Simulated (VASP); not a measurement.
# BC (P1) in VASP: single point with r2SCAN

Aim: the single point of BC with r2SCAN.

All numbers are computed with VASP 6.6.1; they aren't measurements. Logs are shortened: lines on timing, memory, paths and dates and some standing lists are left out, and cuts for length are marked.

## Step 1: The cell of the first run

The typed cell holds 4 atoms: a = 2.567 Å, b = 2.522 Å, c = 4.340 Å, α = 91.32°, β = 90.35°, γ = 62.86°.

## Step 2: Single point, r2SCAN

The input, POSCAR:

```
BC
1.0
    1.3493360000      2.1839900000     -0.0084630000
   -1.3047600000      2.1582540000     -0.0296600000
    0.0347870000     -0.0361210000      4.3400190000
B C
2 2
Direct
    0.7088420000      0.6469800000      0.9859960000
    0.3525510000      0.3964420000      0.5182650000
    0.6565750000      0.6576940000      0.4268480000
    0.4550520000      0.2304560000      0.8866410000
```

The input, INCAR.step1:

```
  ALGO = Normal
  EDIFF = 1E-5
  ENCUT = 660
  GGA = PE
  GGA_COMPAT = False
  ISMEAR = -1
  LASPH = True
  LCHARG = False
  LREAL = False
  LWAVE = True
  NBANDS = 15
  NELM = 120
  PREC = Accurate
  SIGMA = 0.1
```

The input, INCAR.step2:

```
  ALGO = Normal
  EDIFF = 1E-6
  ENCUT = 660
  GGA_COMPAT = False
  ISIF = 2
  ISMEAR = -1
  ISTART = 1
  LASPH = True
  LCHARG = False
  LMIXTAU = True
  LREAL = False
  LWAVE = False
  METAGGA = R2SCAN
  NBANDS = 15
  NELM = 120
  PREC = Accurate
  SIGMA = 0.1
```

The input, KPOINTS:

```
Automatic mesh
0
Gamma
  8 8 4
  0 0 0.5
```

Potentials or basis: VASP PAW PBE potentials, release 64 (B, C).

Command:

```
> cat potpaw_PBE.64/B/POTCAR potpaw_PBE.64/C/POTCAR > POTCAR
> cp INCAR.step1 INCAR
> mpirun -np 1 vasp_std > vasp.out
> cp INCAR.step2 INCAR
> mpirun -np 1 vasp_std > vasp.out
```

OUTCAR:

```text
EDIFF = 1E-6
   ENCUT = 660
   ISIF = 2
   ISMEAR = -1
   ISTART = 1
   LASPH = True
   LREAL = False
   METAGGA = R2SCAN
   NELM = 120
   PREC = Accurate

 ion  position               nearest neighbor table
   1  0.709  0.647  0.986-   4 1.39   4 1.52   4 1.76   3 1.92
   2  0.353  0.396  0.518-   3 1.30   3 1.65   4 1.65   3 1.70
   3  0.657  0.658  0.427-   2 1.30   2 1.65   2 1.70   1 1.92
   4  0.455  0.230  0.887-   1 1.39   1 1.52   2 1.65   1 1.76

  LATTYP: Found a triclinic cell.
 ALAT       =     2.5221694435
 B/A-ratio  =     1.0178597472
 C/A-ratio  =     1.7208632556
 COS(alpha) =     0.0061636171
 COS(beta)  =     0.0230265899
 COS(gamma) =     0.4561110513

  Lattice vectors:

 A1 = (  -1.3047600000,   2.1582540000,  -0.0296600000)
 A2 = (   1.3493360000,   2.1839900000,  -0.0084630000)
 A3 = (  -0.0347870000,   0.0361210000,  -4.3400190000)

Analysis of symmetry for initial positions (statically):
=====================================================================
 Subroutine PRICEL returns:
 Original cell was already a primitive cell.

 Routine SETGRP: Setting up the symmetry group for a
 triclinic supercell.

 Subroutine GETGRP returns: Found  1 space group operations
 (whereof  1 operations were pure point group operations)
 out of a pool of  2 trial point group operations.

The static configuration has the point symmetry C_1 .

Analysis of symmetry for dynamics (positions and initial velocities):
=====================================================================
 Subroutine PRICEL returns:
 Original cell was already a primitive cell.

 Routine SETGRP: Setting up the symmetry group for a
 triclinic supercell.

 Subroutine GETGRP returns: Found  1 space group operations
 (whereof  1 operations were pure point group operations)
 out of a pool of  2 trial point group operations.

The dynamic configuration has the point symmetry C_1 .

 Subroutine INISYM returns: Found  1 space group operations
 (whereof  1 operations are pure point group operations),
 and found     1 'primitive' translations

----------------------------------------------------------------------------------------

                                     Primitive cell

  volume of cell :      25.0028

  direct lattice vectors                    reciprocal lattice vectors
     1.349336000  2.183990000 -0.008463000     0.374589323  0.226440451 -0.001117871
    -1.304760000  2.158254000 -0.029660000    -0.379087230  0.234231045  0.004987989
     0.034787000 -0.036121000  4.340019000    -0.001860263  0.002042309  0.230445646

  length of vectors
     2.567214752  2.522169443  4.340308720     0.437714163  0.445641325  0.230462204

  position of ions in fractional coordinates (direct lattice)
     0.708842000  0.646980000  0.985996000
     0.352551000  0.396442000  0.518265000
     0.656575000  0.657694000  0.426848000
     0.455052000  0.230456000  0.886641000

  ion indices of the primitive-cell ions
   primitive index   ion index
                 1           1
                 2           2
                 3           3
                 4           4

----------------------------------------------------------------------------------------

 KPOINTS: Automatic mesh

Automatic generation of k-mesh.
 Grid dimensions read from file:
 generate k-points for:    8    8    4

 Generating k-lattice:

  Cartesian coordinates                     Fractional coordinates (reciprocal lattice)
     0.046823665  0.028305056 -0.000139734     0.125000000 -0.000000000  0.000000000
    -0.047385904  0.029278881  0.000623499    -0.000000000  0.125000000  0.000000000
    -0.000465066  0.000510577  0.057611412    -0.000000000  0.000000000  0.250000000

  Length of vectors
     0.054714270  0.055705166  0.057615551

  Shift w.r.t. Gamma in fractional coordinates (k-lattice)
     0.000000000  0.000000000  0.500000000

 Subroutine IBZKPT returns following result:
 ===========================================

 Found    128 irreducible k-points:

 Following reciprocal coordinates:
            Coordinates               Weight
 -0.000000  0.000000  0.125000      2.000000
  0.125000  0.000000  0.125000      2.000000
  0.250000  0.000000  0.125000      2.000000
  0.375000 -0.000000  0.125000      2.000000
  0.500000 -0.000000  0.125000      2.000000
 -0.375000 -0.000000  0.125000      2.000000
[... 16 lines left out ...]
 -0.250000  0.250000  0.125000      2.000000
 -0.125000  0.250000  0.125000      2.000000
 [... further k-points ...]
   k-points           NKPTS =    128   k-points in BZ     NKDIM =    128   number of bands    NBANDS=     15
   number of dos      NEDOS =    301   number of ions     NIONS =      4
   total plane-waves  NPLWV =  20736
   dimension x,y,z NGX =    24 NGY =   24 NGZ =   36
   dimension x,y,z NGXF=    48 NGYF=   48 NGZF=   72
   ions per type =               2   2
   NGX,Y,Z   is equivalent  to a cutoff of  15.54, 15.82, 13.79 a.u.
   NGXF,Y,Z  is equivalent  to a cutoff of  31.08, 31.64, 27.58 a.u.
 SYSTEM =  unknown system
   PREC   = accura    normal or accurate (medium, high low for compatibility)
   ISTART =      1    job   : 0-new  1-cont  2-samecut
   ICHARG =      0    charge: 1-file 2-atom 10-const
   ISPIN  =      1    spin polarized calculation?
   LNONCOLLINEAR =      F non collinear calculations
   LSORBIT =      F    spin-orbit coupling
   LASPH  =      T    aspherical Exc in radial PAW
   ENCUT  =  660.0 eV  48.51 Ry    6.96 a.u.   5.38  5.28  9.09*2*pi/ulx,y,z
   NELM   =    120;   NELMIN=  2; NELMDL=  0     # of ELM steps
   EDIFF  = 0.1E-05   stopping-criterion for ELM
   LREAL  =      F    real-space projection
[... 7 lines left out ...]
   TEBEG  =    0.0;   TEEND  =   0.0 temperature during run
   PSTRESS=    0.0 pullay stress
   NELECT =      14.0000    total number of electrons
   NUPDOWN=      -1.0000    fix difference up-down
   EMIN   =  10.00;   EMAX   =-10.00  energy-range for DOS
   EFERMI =   0.00;   METHOD = LEGACY
   ISMEAR =    -1;   SIGMA  =   0.10  broadening in eV -4-tet -1-fermi 0-gaus
   EFERMI_NEDOS =   21; number of points for ismear=-14 and -15
   IALGO  =     38    algorithm
   IMIX   =      4    mixing-type and parameters
     AMIX     =   0.40;   BMIX     =  1.00
     AMIX_MAG =   1.60;   BMIX_MAG =  1.00
  volume/ion in A,a.u.               =       6.25        42.18
  Fermi-wavevector in a.u.,A,eV,Ry     =   1.349339  2.549881 24.772349  1.820716
  Thomas-Fermi vector in A             =   2.476934
   LORBIT       =      0    0 simple, 1 ext, 2 COOP (PROOUT), +10 PAW based schemes
   METAGGA = R2SCAN    functional components
   LHFCALC =     F    Hartree Fock is set to
   AEXX    =    0.0000 exact exchange contribution
   IVDW    =     0    specifies the selected vdW correction
   LEPSILON=     F    determine dielectric tensor
   LRPA    =     F    only Hartree local field effects (RPA)
 non-spin polarized calculation
  energy-cutoff  :      660.00
  volume of cell :       25.00
 maximum number of plane-waves:       979
 NGX is ok and might be reduce to    24

 number of electron      14.0000000 magnetization

 Free energy of the ion-electron system (eV)
  ---------------------------------------------------
  ext. energy  EPLUGINS =         0.00000000
  ---------------------------------------------------
  free energy    TOTEN  =       -30.22489034 eV

  energy without entropy =      -30.18326409  energy(sigma->0) =      -30.20407722

 E-fermi :   6.6531     XC(G=0): -13.3149

 val. band max:        6.6328480412   @ k =  -0.2500   0.2500   0.1250
 cond. band min:       6.6742126806   @ k =  -0.3750   0.5000   0.3750
 fundamental gap:      0.0413646395
 Fermi energy:         6.6530812893

 k-point     1 :      -0.0000    0.0000    0.1250
  band No.  band energies     occupation
      1     -11.7186      2.00000
      2      -7.0800      2.00000
      3      -2.4694      2.00000
      4       5.1353      2.00000
      5       5.8632      1.99926
      6       9.1671      0.00000
      7       9.5173      0.00000
      8      10.2795      0.00000
      9      14.3123      0.00000
     10      14.8797      0.00000
     11      15.7527      0.00000
     12      18.7330      0.00000
     13      20.0340      0.00000
     14      23.1337      0.00000
     15      24.5390      0.00000

 k-point     2 :       0.1250    0.0000    0.1250
  band No.  band energies     occupation
      1     -11.3707      2.00000
      2      -6.7562      2.00000
      3      -2.1455      2.00000
      4       4.3644      2.00000
      5       4.9696      2.00000
      6       7.3537      0.00181
      7       8.5332      0.00000
      8      10.0739      0.00000
      9      14.5243      0.00000
     10      15.3344      0.00000
     11      16.8398      0.00000
     12      19.7102      0.00000
     13      20.7119      0.00000
     14      22.9224      0.00000
     15      24.4652      0.00000

 k-point     3 :       0.2500    0.0000    0.1250
  band No.  band energies     occupation
      1     -10.3427      2.00000
      2      -5.8423      2.00000
      3      -1.2183      2.00000
      4       1.4399      2.00000
      5       3.6485      2.00000
      6       5.2340      2.00000
      7       6.4472      1.77359
      8       9.5669      0.00000
      9      14.3506      0.00000
     10      15.0586      0.00000
     11      18.4603      0.00000
     12      20.5216      0.00000
     13      21.7181      0.00000
     14      23.2695      0.00000
     15      25.3092      0.00000

 k-point     4 :       0.3750   -0.0000    0.1250
  band No.  band energies     occupation
      1      -8.7506      2.00000
      2      -4.5847      2.00000
      3      -1.8295      2.00000
      4       0.2724      2.00000
      5       1.6395      2.00000
      6       3.7241      2.00000
      7       5.3446      2.00000
      8       8.2981      0.00000
      9      13.6760      0.00000
     10      14.8874      0.00000
     11      18.8302      0.00000
     12      20.8805      0.00000
     13      22.0646      0.00000
     14      23.5348      0.00000
     15      26.4882      0.00000
[... 307 lines left out ...]
 k-point    22 :      -0.3750    0.2500    0.1250
  band No.  band energies     occupation
      1      -6.5022      2.00000
      2      -4.0173      2.00000
      3      -2.1315      2.00000
      4      -0.2640      2.00000
      5       1.0275      2.00000
      6       2.0783      2.00000
      7       3.1001      2.00000
      8       5.8626      1.99926
      9      13.3827      0.00000
     10      17.1921      0.00000
     11      20.2058      0.00000
     12      21.3359      0.00000
     13      23.0753      0.00000
     14      24.8208      0.00000
     15      26.0441      0.00000

 k-point    23 :      -0.2500    0.2500    0.1250
  band No.  band energies     occupation
      1      -7.7566      2.00000
      2      -4.2481      2.00000
      3      -0.9820      2.00000
      4      -0.5481      2.00000
      5       1.4909      2.00000
      6       2.7589      2.00000
      7       3.1768      2.00000
      8       6.6328      1.10082
      9      14.0843      0.00000
     10      16.9494      0.00000
     11      19.1634      0.00000
     12      21.9304      0.00000
     13      22.8588      0.00000
     14      23.7371      0.00000
     15      25.8946      0.00000

 k-point    24 :      -0.1250    0.2500    0.1250
  band No.  band energies     occupation
      1      -9.2710      2.00000
      2      -5.2165      2.00000
      3      -0.7461      2.00000
      4       0.6162      2.00000
      5       1.9974      2.00000
      6       3.7639      2.00000
      7       5.5243      1.99997
      8       7.7399      0.00004
      9      14.6853      0.00000
     10      16.6207      0.00000
     11      18.0985      0.00000
     12      20.5276      0.00000
     13      22.6008      0.00000
     14      23.4634      0.00000
     15      25.0709      0.00000

 [... further k-points ...]

------------------------ aborting loop because EDIFF is reached ----------------------------------------

  FORCE on cell =-STRESS in cart. coord.  units (eV):
  Direction    XX          YY          ZZ          XY          YZ          ZX
  --------------------------------------------------------------------------------------
  -------------------------------------------------------------------------------------
  Total        5.4516806     20.8073042      3.6719117     -4.3102518     -4.8973584      1.9853579
  in kB      349.3428603   1333.3288749    235.2955432   -276.2002769   -313.8219763    127.2214338
  external PRESSURE =     639.3224262 kB  Pullay stress =       0.0000000 kB

 VOLUME and BASIS-vectors are now :
 -----------------------------------------------------------------------------
  energy-cutoff  :      660.00
  volume of cell :       25.00
      direct lattice vectors                 reciprocal lattice vectors
     1.349336000  2.183990000 -0.008463000     0.374589323  0.226440451 -0.001117871
    -1.304760000  2.158254000 -0.029660000    -0.379087230  0.234231045  0.004987989
     0.034787000 -0.036121000  4.340019000    -0.001860263  0.002042309  0.230445646

 POSITION                                       TOTAL-FORCE (eV/Angst)
 -----------------------------------------------------------------------------------
      0.14661      2.90884      4.25405         3.807131     -1.484385      2.012036
     -0.02352      1.60687      2.23454        -0.404970    -10.340691      1.790451
      0.04266      2.83801      1.82746         0.970332     10.333109     -3.817136
      0.34417      1.45919      3.83735        -4.372493      1.491968      0.014649
 -----------------------------------------------------------------------------------
    total drift:                                0.000055     -0.000127     -0.000243

  FREE ENERGIE OF THE ION-ELECTRON SYSTEM (eV)
  ---------------------------------------------------
  free  energy   TOTEN  =       -30.2248903398 eV

  energy  without entropy=      -30.1832640912  energy(sigma->0) =      -30.20407722
```

Run time: 2.2 min. Hardware: 1 thread of Intel Xeon (Emerald Rapids), shared host; peak memory 0.2 GiB.

Results:

```
Free energy            : -30.2249 eV
Pressure               : 63.9 GPa
Largest force          : 11.058 eV/Å
Band gap on the k mesh : zero (bands 7 and 8 overlap by 4.67 eV)
```

Forces on the atoms (eV/Å):
```
B     3.807  -1.484   2.012
B    -0.405 -10.341   1.790
C     0.970  10.333  -3.817
C    -4.372   1.492   0.015
```

Levels at points of the mesh, in eV from the Fermi level:
| k point | band 4 | band 5 | band 6 | band 7 | band 8 | band 9 | band 10 | band 11 |
| --- | --- | --- | --- | --- | --- | --- | --- | --- |
| (0.00, 0.00, 0.12) | -1.52 | -0.79 | 2.51 | 2.86 | 3.63 | 7.66 | 8.23 | 9.10 |

Caveat: the k points lie up to 0.36 Å⁻¹ apart, too coarse for converged energies and pressures of a metal; the PAW data sets were made with another functional, which shifts forces and pressure a little.

The gap in the log of VASP goes by the Fermi energy; the results here count the filled bands.